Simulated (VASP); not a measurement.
A run of VASP 6.6.1 is set up as follows.

INCAR

```
SYSTEM = Ir
ALGO = Normal ; EDIFF = 1E-6
ENCUT = 500 ; GGA = RE
GGA_COMPAT = .False. ; ISIF = 2
ISMEAR = -1 ; LASPH = .True.
LCHARG = .False. ; LREAL = .False.
LWAVE = .False. ; NBANDS = 10
NELM = 120 ; PREC = Accurate
SIGMA = 0.1
```

KPOINTS

```
k-points
0
Gamma
  23 23 23
  0 0 0
```

File POSCAR:

```
Ir
1.0
    0.0000000000      1.9417054382      1.9417054382
    1.9417054382      0.0000000000      1.9417054382
    1.9417054382      1.9417054382      0.0000000000
Ir
1
Direct
    0.0000000000      0.0000000000      0.0000000000
```

Potentials or basis: VASP PAW PBE potentials, release 64 (Ir).

Launch:

```bash
$ cat potpaw_PBE.64/Ir/POTCAR > POTCAR
$ mpirun -np 1 vasp_std > vasp.out
```

Problem. Predict the band gap on the k mesh.

Solution. Zero (an odd number of electrons rules out a gap without spin polarisation).

Problem. Predict the pressure.

Solution. 0.1 GPa.

Caveat: the PAW data sets were made with another functional, which shifts forces and pressure a little; spin-orbit coupling is left out, which moves the levels of the heavy elements.

The revPBE single point behind this needed 27 s on one MPI rank of Intel Xeon 8481C. The host was shared with other jobs.
